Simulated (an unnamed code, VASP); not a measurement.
One calculation of WSe2, two programs

Contents of POSCAR:

```
WSe2
1.0
    3.3303547932      0.0000000000      0.0000000000
   -1.6651773966      2.8841718545      0.0000000000
    0.0000000000      0.0000000000     21.5600000000
Se W
2 1
Direct
    0.6666666667      0.3333333333      0.3378052883
    0.6666666667      0.3333333333      0.4912042261
    0.3333333333      0.6666666667      0.4144850507
```

File INCAR.step1:

```
SYSTEM = WSe2
PREC = Accurate
ENCUT = 440
ISMEAR = 0
SIGMA = 0.04
LREAL = .FALSE.
LASPH = .TRUE.
NELM = 120
LDIPOL = .TRUE.
IDIPOL = 3
DIPOL = 0.5 0.5 0.414
NBANDS = 20
GGA = PE
ALGO = Normal
EDIFF = 1E-5
LWAVE = .TRUE.
LCHARG = .FALSE.
GGA_COMPAT = .FALSE.
NELMDL = -8
```

Contents of INCAR.step2:

```
SYSTEM = WSe2
PREC = Accurate
ENCUT = 440
EDIFF = 1E-6
ISMEAR = 0
SIGMA = 0.04
LREAL = .FALSE.
LASPH = .TRUE.
NELM = 120
ALGO = Normal
ISIF = 2
LWAVE = .FALSE.
LCHARG = .FALSE.
LDIPOL = .TRUE.
IDIPOL = 3
DIPOL = 0.5 0.5 0.414
METAGGA = R2SCAN
LMIXTAU = .TRUE.
LUSE_VDW = .TRUE.
IVDW_NL = 2
BPARAM = 11.95
CPARAM = 0.0093
NBANDS = 20
ISTART = 1
GGA_COMPAT = .FALSE.
```

File KPOINTS:

```
Automatic mesh
0
G
  12 12 1
  0 0 0
```

Input for the unnamed code:

```yaml
crystal:
  lattice:
    - [3.3303547932, 0.0, 0.0]
    - [-1.6651773966, 2.8841718545, 0.0]
    - [0.0, 0.0, 21.56]
  atoms:
    - { symbol: Se, position: [0.6666666667, 0.3333333333, 0.3378052883] }
    - { symbol: W, position: [0.3333333333, 0.6666666667, 0.4144850507] }
    - { symbol: Se, position: [0.6666666667, 0.3333333333, 0.4912042261] }
basis:
  ecutwfc: 500
kpoints:
  mp_grid: { grid: [12, 12, 1] }
hamiltonian:
  xc: r2scan
  dispersion: rvv10
  pseudopotentials: { kind: paw, paw: { folder: soft_1 } }
scf:
  occupations: { method: gaussian, width: 0.04 }
  n_extra_bands: 7
  max_iter: 160
output:
  forces: true
  eigenvalues: true
efield:
  axis: 3
  dipole_correction: true
```

Alike in both runs: task single point; functional r2SCAN; dispersion rVV10; k mesh 12 × 12 × 1; occupations gaussian, width 0.04 eV; no spin polarisation.

|  | VASP | unnamed code |
| --- | --- | --- |
| version | VASP 6.6.1 | unnamed code |
| potentials or method | VASP PAW PBE potentials, release 64 (Se, W_sv), cutoff 440 eV | scalar-relativistic, plane waves, PAW |
| valence electrons in the cell | 26 | 46 |

```tsv
	VASP	unnamed code	unnamed code less VASP
gap on the k mesh at the Fermi level (eV)	1.58	1.58	+0.003
least direct gap on the mesh (eV)	1.58	1.58	+0.003
rms of the force components (eV/Å)	0.036	0.006	-0.0296
```

VASP's potentials were made for PBE, not for r2SCAN. VASP's potentials hold 26 valence electrons a cell and the unnamed code's 46, so a difference there can come from the potentials and not from the codes.

Neither program's run includes spin-orbit coupling.

Cost of the runs:

- unnamed code: 22 s of wall time on 2 threads of an Arm Neoverse V2, started by `dft run input.yaml --threads 2 --pin off --max-ram 5120MiB --backend cpu --events-out ev --progress --plain --runs-dir out`.

Each time is that of a single run on a host shared with other jobs, which can slow it. A time includes anything else that the run computed. The unnamed code was a development build. These times show the scale of the cost.
